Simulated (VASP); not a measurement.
# ZrC (Fm-3m) in VASP: single point with PBE

Aim: the single point of ZrC with PBE.

All numbers are computed with VASP 6.6.1; they aren't measurements. Logs are shortened: lines on timing, memory, paths and dates and some standing lists are left out, and cuts for length are marked.

**1. The cell of the first run**

It takes space group Fm-3m (No. 225, cubic). The conventional cell has a = 4.709 Å, b = 4.709 Å, c = 4.709 Å, α = 90.00°, β = 90.00°, γ = 90.00°. Zr (site symmetry m-3m) has 6 C at 2.35 Å within 3.1 Å. C (site symmetry m-3m) has 6 Zr at 2.35 Å within 3.1 Å.

**2. Single point, PBE**

INCAR reads:

```
SYSTEM = ZrC
PREC = Accurate
ENCUT = 600
EDIFF = 1E-6
ISMEAR = 0
SIGMA = 0.1
LREAL = .False.
LASPH = .True.
NELM = 120
ALGO = Normal
ISIF = 2
LWAVE = .False.
LCHARG = .False.
GGA = PE
NBANDS = 15
GGA_COMPAT = .False.
```

KPOINTS reads:

```
Automatic mesh
0
Gamma
  16 16 16
  0 0 0
```

POSCAR reads:

```
ZrC
1.0
    0.0000000000      2.3545552772      2.3545552772
    2.3545552772      0.0000000000      2.3545552772
    2.3545552772      2.3545552772      0.0000000000
Zr C
1 1
Direct
    0.0000000000      0.0000000000      0.0000000000
    0.5000000000      0.5000000000      0.5000000000
```

Potentials or basis: VASP PAW PBE potentials, release 64 (Zr_sv, C).

On the command line:

```bash
$ cat potpaw_PBE.64/Zr_sv/POTCAR potpaw_PBE.64/C/POTCAR > POTCAR
$ mpirun -np 1 vasp_std > vasp.out
```

OUTCAR:

```text
SYSTEM = ZrC
   PREC = Accurate
   ENCUT = 600
   EDIFF = 1E-6
   ISMEAR = 0
   LREAL = .False.
   LASPH = .True.
   NELM = 120
   ISIF = 2
   GGA = PE

 ion  position               nearest neighbor table
   1  0.000  0.000  0.000-   2 2.35   2 2.35   2 2.35   2 2.35   2 2.35   2 2.35
   2  0.500  0.500  0.500-   1 2.35   1 2.35   1 2.35   1 2.35   1 2.35   1 2.35

  LATTYP: Found a face centered cubic cell.
 ALAT       =     4.7091105544

  Lattice vectors:

 A1 = (   0.0000000000,   2.3545552772,   2.3545552772)
 A2 = (   2.3545552772,   0.0000000000,   2.3545552772)
 A3 = (   2.3545552772,   2.3545552772,   0.0000000000)

Analysis of symmetry for initial positions (statically):
=====================================================================
 Subroutine PRICEL returns:
 Original cell was already a primitive cell.

 Routine SETGRP: Setting up the symmetry group for a
 face centered cubic supercell.

 Subroutine GETGRP returns: Found 48 space group operations
 (whereof 48 operations were pure point group operations)
 out of a pool of 48 trial point group operations.

The static configuration has the point symmetry O_h .

Analysis of symmetry for dynamics (positions and initial velocities):
=====================================================================
 Subroutine PRICEL returns:
 Original cell was already a primitive cell.

 Routine SETGRP: Setting up the symmetry group for a
 face centered cubic supercell.

 Subroutine GETGRP returns: Found 48 space group operations
 (whereof 48 operations were pure point group operations)
 out of a pool of 48 trial point group operations.

The dynamic configuration has the point symmetry O_h .

 Subroutine INISYM returns: Found 48 space group operations
 (whereof 48 operations are pure point group operations),
 and found     1 'primitive' translations

----------------------------------------------------------------------------------------

                                     Primitive cell

  volume of cell :      26.1070

  direct lattice vectors                    reciprocal lattice vectors
     0.000000000  2.354555277  2.354555277    -0.212354326  0.212354326  0.212354326
     2.354555277  0.000000000  2.354555277     0.212354326 -0.212354326  0.212354326
     2.354555277  2.354555277  0.000000000     0.212354326  0.212354326 -0.212354326

  length of vectors
     3.329844006  3.329844006  3.329844006     0.367808483  0.367808483  0.367808483

  position of ions in fractional coordinates (direct lattice)
     0.000000000  0.000000000  0.000000000
     0.500000000  0.500000000  0.500000000

  ion indices of the primitive-cell ions
   primitive index   ion index
                 1           1
                 2           2

----------------------------------------------------------------------------------------
[... 87 lines left out ...]
   IALGO  =     38    algorithm
   IMIX   =      4    mixing-type and parameters
     AMIX     =   0.40;   BMIX     =  1.00
     AMIX_MAG =   1.60;   BMIX_MAG =  1.00
  volume/ion in A,a.u.               =      13.05        88.09
  Fermi-wavevector in a.u.,A,eV,Ry     =   1.390580  2.627815 26.309754  1.933712
  Thomas-Fermi vector in A             =   2.514501
   LORBIT       =      0    0 simple, 1 ext, 2 COOP (PROOUT), +10 PAW based schemes
   GGA     = PE    functional components
   LHFCALC =     F    Hartree Fock is set to
   AEXX    =    0.0000 exact exchange contribution
   IVDW    =     0    specifies the selected vdW correction
   LEPSILON=     F    determine dielectric tensor
   LRPA    =     F    only Hartree local field effects (RPA)
 non-spin polarized calculation
 Gauss-broadening in eV      SIGMA  =   0.10
  energy-cutoff  :      600.00
  volume of cell :       26.11
 maximum number of plane-waves:       895
   NGX = 13   NGY = 13   NGZ = 13

 number of electron      16.0000000 magnetization

 Free energy of the ion-electron system (eV)
  ---------------------------------------------------
  ext. energy  EPLUGINS =         0.00000000
  ---------------------------------------------------
  free energy    TOTEN  =       -19.46311832 eV

  energy without entropy =      -19.46117957  energy(sigma->0) =      -19.46214894

 E-fermi :   9.5380     XC(G=0): -12.1059

 val. band max:        9.5298769680   @ k =   0.3125   0.2500   0.0000
 cond. band min:       9.5398457408   @ k =   0.4375   0.4375   0.0000
 fundamental gap:      0.0099687727
 Fermi energy:         9.5379652147

 k-point     1 :       0.0000    0.0000    0.0000
  band No.  band energies     occupation
      1     -38.5780      2.00000
      2     -16.2924      2.00000
      3     -16.2924      2.00000
      4     -16.2924      2.00000
      5      -1.7386      2.00000
      6      10.4819      0.00000
      7      10.4819      0.00000
      8      10.4819      0.00000
      9      10.6410      0.00000
     10      10.6410      0.00000
     11      10.6410      0.00000
     12      12.3452      0.00000
     13      12.3452      0.00000
     14      16.7932      0.00000
[... 401 lines left out ...]
      2     -16.3740      2.00000
      3     -16.3141      2.00000
      4     -16.2940      2.00000
      5      -1.5077      2.00000
      6       9.1601      2.00000
      7       9.3726      1.98062
      8       9.5177      1.22580
      9      10.7830      0.00000
     10      11.4006      0.00000
     11      11.4840      0.00000
     12      12.9647      0.00000
     13      13.8166      0.00000
     14      17.3019      0.00000
     15      20.6311      0.00000

 [... further k-points ...]

------------------------ aborting loop because EDIFF is reached ----------------------------------------

  FORCE on cell =-STRESS in cart. coord.  units (eV):
  Direction    XX          YY          ZZ          XY          YZ          ZX
  --------------------------------------------------------------------------------------
  -------------------------------------------------------------------------------------
  Total        0.0159949      0.0159949      0.0159949      0.0000000      0.0000000     -0.0000000
  in kB        0.9816022      0.9816022      0.9816022      0.0000000      0.0000000     -0.0000000
  external PRESSURE =       0.9816022 kB  Pullay stress =       0.0000000 kB

 VOLUME and BASIS-vectors are now :
 -----------------------------------------------------------------------------
  energy-cutoff  :      600.00
  volume of cell :       26.11
      direct lattice vectors                 reciprocal lattice vectors
     0.000000000  2.354555277  2.354555277    -0.212354326  0.212354326  0.212354326
     2.354555277  0.000000000  2.354555277     0.212354326 -0.212354326  0.212354326
     2.354555277  2.354555277  0.000000000     0.212354326  0.212354326 -0.212354326

 POSITION                                       TOTAL-FORCE (eV/Angst)
 -----------------------------------------------------------------------------------
      0.00000      0.00000      0.00000        -0.000000     -0.000000     -0.000000
      2.35456      2.35456      2.35456         0.000000      0.000000      0.000000
 -----------------------------------------------------------------------------------
    total drift:                                0.000000      0.000000      0.000000

  FREE ENERGIE OF THE ION-ELECTRON SYSTEM (eV)
  ---------------------------------------------------
  free  energy   TOTEN  =       -19.4631183166 eV

  energy  without entropy=      -19.4611795675  energy(sigma->0) =      -19.46214894
```

OSZICAR:

```text
N       E                     dE             d eps       ncg     rms          rms(c)
DAV:   1     0.113011921467E+03    0.11301E+03   -0.94449E+03  4350   0.120E+03
DAV:   2    -0.178901897333E+02   -0.13090E+03   -0.12112E+03  5582   0.300E+02
DAV:   3    -0.228199327610E+02   -0.49297E+01   -0.48831E+01  6215   0.516E+01
DAV:   4    -0.229388065475E+02   -0.11887E+00   -0.11882E+00  5644   0.712E+00
DAV:   5    -0.229402956002E+02   -0.14891E-02   -0.14890E-02  5971   0.657E-01    0.202E+01
DAV:   6    -0.195834313842E+02    0.33569E+01   -0.64054E+00  5078   0.227E+01    0.696E+00
DAV:   7    -0.194789266301E+02    0.10450E+00   -0.63346E-01  5045   0.596E+00    0.610E+00
DAV:   8    -0.195042401896E+02   -0.25314E-01   -0.35071E-01  5211   0.463E+00    0.524E+00
DAV:   9    -0.194644286955E+02    0.39811E-01   -0.66119E-02  4868   0.188E+00    0.985E-01
DAV:  10    -0.194631260173E+02    0.13027E-02   -0.64632E-03  5708   0.655E-01    0.721E-02
DAV:  11    -0.194631263336E+02   -0.31631E-06   -0.16588E-04  4983   0.122E-01    0.539E-02
DAV:  12    -0.194631201498E+02    0.61838E-05   -0.43199E-06  5458   0.181E-02    0.166E-02
DAV:  13    -0.194631184007E+02    0.17491E-05   -0.25187E-06  5330   0.100E-02    0.377E-03
DAV:  14    -0.194631183166E+02    0.84059E-07   -0.10057E-07  2749   0.212E-03
   1 F= -.19463118E+02 E0= -.19462149E+02  d E =-.193875E-02
```

Run time: 63 s. Hardware: 1 thread of Intel Xeon (Emerald Rapids), shared host; peak memory 0.21 GiB.

What came out:

```yaml
Free_energy: -19.4631 eV
Pressure: 0.1 GPa
Band_gap_on_the_k_mesh: zero (bands 8 and 9 overlap by 1.30 eV)
```
